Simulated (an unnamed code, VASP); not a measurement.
## Br: VASP beside the unnamed code

INCAR

```
  PREC = Accurate
  ENCUT = 520
  EDIFF = 1E-7
  ISMEAR = 0
  SIGMA = 0.01
  LREAL = F
  LASPH = T
  NELM = 100
  ALGO = Normal
  ISIF = 2
  LWAVE = F
  LCHARG = F
  GGA = PE
  IVDW = 12
  NBANDS = 14
```

Contents of KPOINTS:

```
regular mesh
0
Gamma
  1 1 1
```

POSCAR

```
Br
1.0
    9.0000000000      0.0000000000      0.0000000000
    0.0000000000     10.5000000000      0.0000000000
    0.0000000000      0.0000000000     11.4000000000
Br
2
Direct
    0.5000000000      0.5596308608      0.5896082129
    0.5000000000      0.4403691392      0.4103917871
```

Input for the unnamed code:

```yaml
crystal:
  lattice:
    - [9.0, 0.0, 0.0]
    - [0.0, 10.5, 0.0]
    - [0.0, 0.0, 11.4]
  atoms:
    - { symbol: Br, position: [0.5, 0.5596308608, 0.5896082129] }
    - { symbol: Br, position: [0.5, 0.4403691392, 0.4103917871] }
basis:
  ecutwfc: 420
kpoints:
  mp_grid: { grid: [1, 1, 1] }
hamiltonian:
  xc: pbe
  dispersion: d3bj
scf:
  occupations: { method: gaussian, width: 0.01 }
output:
  forces: true
  eigenvalues: true
```

Alike in both runs: task single point; functional PBE; dispersion D3(BJ); k mesh 1 × 1 × 1; occupations gaussian, width 0.01 eV; no spin polarisation.

```csv
,VASP,unnamed code
version,VASP 6.6.1,unnamed code
potentials or method,"VASP PAW PBE potentials, release 64 (Br)","scalar-relativistic, plane waves, PAW"
plane-wave cutoff (eV),520,420
valence electrons in the cell,14,14
```

```csv
,VASP,unnamed code,unnamed code less VASP
gap on the k mesh at the Fermi level (eV),1.85,1.85,-0.002
rms of the force components (eV/Å),0.619,0.623,+0.0040
```

Atom by atom the forces differ by 0.004 eV/Å (rms over components).

Cost of the runs:

- unnamed code: 1.7 s of wall time on 2 threads of an Arm Neoverse V1, started by `dft run input.yaml --threads 2 --pin off --max-ram 5120MiB --backend cpu --events-out ev --progress --plain --runs-dir out`.

Each time is that of a single run on a shared host, so it is rough. A run may also have computed things that aren't shown. The unnamed code was a development build.
